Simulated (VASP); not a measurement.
The system is Cr2Pd.

```xyz
3
Lattice="0.0000 2.6424 2.6424 2.6424 0.0000 2.6424 2.6424 2.6424 0.0000" Properties=species:S:1:pos:R:3 pbc="T T T"
Cr    1.3212    1.3212    1.3212
Cr    3.9636    3.9636    3.9636
Pd    0.0000    0.0000    0.0000
```

```yaml
Program: VASP 6.6.1
Task: relaxation of cell and atoms
Functional: PBE
Potentials_or_basis: VASP PAW PBE potentials, release 64 (Cr_pv, Pd)
Cutoff: 600 eV
k_mesh: 6 × 6 × 6
Occupations: gaussian, width 0.1 eV
Spin: no spin polarisation
```

At the start: pressure 67.7 GPa; volume 12.30 Å³/atom.

Where does the relaxation end?

Over 5 steps the energy falls by 575.4 meV/atom and the volume is 15.70 Å³/atom (+27.6 %); space group Fm-3m (No. 225, to 0.1 Å) before and after.

The path:
| step | energy change (eV) | largest force (eV/Å) | pressure (GPa) | volume (Å³) |
| --- | --- | --- | --- | --- |
| 1 | 0.0000 | 0.0000 | 67.69 | 36.90 |
| 2 | 1.2789 | 0.0000 | -25.39 | 72.19 |
| 3 | -1.7072 | 0.0000 | -4.30 | 48.46 |
| 4 | -1.7245 | 0.0000 | -1.34 | 47.50 |
| 5 | -1.7262 | 0.0000 | 0.03 | 47.09 |

Final structure:
```cif
data_structure
_symmetry_space_group_name_H-M 'P 1'
_symmetry_Int_Tables_number 1
_cell_length_a 4.0533
_cell_length_b 4.0533
_cell_length_c 4.0533
_cell_angle_alpha 60.000
_cell_angle_beta 60.000
_cell_angle_gamma 60.000
_cell_volume 47.09
loop_
_atom_site_label
_atom_site_type_symbol
_atom_site_fract_x
_atom_site_fract_y
_atom_site_fract_z
_atom_site_occupancy
Cr1 Cr 0.25000 0.25000 0.25000 1
Cr2 Cr 0.75000 0.75000 0.75000 1
Pd1 Pd 0.00000 0.00000 0.00000 1
```

Caveat: the volume moved by over 15 % at a fixed basis, so the end points are rough; the run has no spin polarisation.

Cost: the PBE cell relaxation behind this (3 atoms in its input) took 57 s of wall time on one MPI rank of Intel Xeon 6975P-C (Granite Rapids). Command: `mpirun -np 1 vasp_std > vasp.out`. The host was shared with other jobs.
